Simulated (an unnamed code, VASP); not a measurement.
# P in VASP and in the unnamed code

File INCAR:

```
SYSTEM = P
PREC = Accurate
ENCUT = 500
EDIFF = 1E-6
ISMEAR = -1
SIGMA = 0.1
LREAL = .False.
LASPH = .True.
NELM = 120
ALGO = Normal
ISIF = 2
LWAVE = .False.
LCHARG = .True.
GGA = PE
LELF = .True.
LVHAR = .True.
NBANDS = 12
GGA_COMPAT = .False.
```

The input KPOINTS:

```
Automatic mesh
0
Gamma
  3 3 4
  0 0 0
```

The input POSCAR:

```
P
1.0
    6.0878881600      0.0000000000      0.0000000000
    0.0000000000      6.0878881600      0.0000000000
    0.0000000000      0.0000000000      4.4106663000
P
2
Direct
    0.7500000000      0.2500000000      0.0000000000
    0.2500000000      0.7500000000      0.0000000000
```

Input for the unnamed code:

```yaml
crystal:
  lattice:
    - [6.08788816, 0.0, 0.0]
    - [0.0, 6.08788816, 0.0]
    - [0.0, 0.0, 4.4106663]
  atoms:
    - { symbol: P, position: [0.75, 0.25, 0.0] }
    - { symbol: P, position: [0.25, 0.75, 0.0] }
  symmetry: { tolerance: 0.0003 }
kpoints:
  mp_grid: { grid: [3, 3, 4], shift: [0, 0, 0] }
magnetization:
  spin_polarized: false
scf:
  occupations: { method: fermi_dirac }
hamiltonian:
  pseudopotentials: { kind: paw }
  xc: pbe
basis:
  ecutwfc: "40.4 Ry"
output:
  forces: true
  stress: true
  eigenvalues: true
```

Alike in both runs: task single point; functional PBE; k mesh 3 × 3 × 4; no spin polarisation.

|  | VASP | unnamed code |
| --- | --- | --- |
| version | VASP 6.6.1 | unnamed code |
| potentials or method | VASP PAW PBE potentials, release 64 (P) | PAW plane waves |
| plane-wave cutoff (eV) | 500 | 550 |
| occupations | fermi-dirac, width 0.1 eV | fermi-dirac |
| valence electrons in the cell | 10 | 10 |

```tsv
	VASP	unnamed code	unnamed code less VASP
gap on the k mesh at the Fermi level (eV)	none	none	-
pressure (GPa)	-3.2	-3.2	+0.01
traceless stress, the component that is largest in VASP (GPa)	0.69	0.69	0.000
```

A gap of «none» marks a metal or a gap that the smearing closes.

Cost of the runs:

|  | VASP | unnamed code |
| --- | --- | --- |
| wall time | not given | 1.2 s |
| run on | 1 core | 1 thread |
| processor | AMD EPYC 7R13 (Zen 3) | Intel Xeon 6975P-C (Granite Rapids) |
| launch command | `mpirun -np 1 vasp_std > vasp.out` | `dft run input.yaml --threads 1 --pin off --max-ram 2560MiB --backend cpu --events-out ev --progress --plain --runs-dir out` |

Each run was timed once on a host shared with other jobs, which can slow it. A run may also have computed things that aren't shown. The unnamed code was a development build.
